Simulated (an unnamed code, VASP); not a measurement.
## One calculation of ZrS, two programs

```xyz
2
Lattice="0.0000 2.6250 2.5200 2.6250 0.0000 2.5200 2.6250 2.6250 0.0000" Properties=species:S:1:pos:R:3 pbc="T T T"
Zr    0.0000    0.0000    0.0000
S     2.6250    2.6250    2.5200
```

Change from the starting cell: strain +0.000 along x and y, -0.040 along z, atoms carried along.

Alike in both runs: task single point; functional r2SCAN; k mesh 16 × 16 × 16; occupations gaussian, width 0.15 eV; no spin polarisation.

```csv
,VASP,unnamed code
version,VASP 6.6.1,unnamed code
potentials or method,"VASP PAW PBE potentials, release 64 (Zr_sv, S)","scalar-relativistic, plane waves, PAW"
plane-wave cutoff (eV),550,500
valence electrons in the cell,18,18
```

|  | VASP | unnamed code | unnamed code less VASP |
| --- | --- | --- | --- |
| gap on the k mesh at the Fermi level (eV) | none | none | - |
| pressure (GPa) | 4.5 | 4.5 | +0.01 |
| traceless stress, the component that is largest in VASP (GPa) | 9.60 | 9.57 | -0.025 |

VASP's potentials were made for PBE, not for r2SCAN. A gap of «none» marks a metal or a gap that the smearing closes.

How long it took:

|  | VASP | unnamed code |
| --- | --- | --- |
| wall time | not given | 13 s |
| run on | 1 core | 1 thread |
| processor | virtual AMD Turin | Intel Xeon 6975P-C (Granite Rapids) |
| launch command | `mpirun -np 1 vasp_std > vasp.out` | `dft run input.yaml --threads 1 --pin off --max-ram 2560MiB --backend cpu --events-out ev --progress --plain --runs-dir out` |

Each time is that of a single run on a shared host, so it is rough. A time includes anything else that the run computed. The unnamed code was a development build. These times show the scale of the cost.
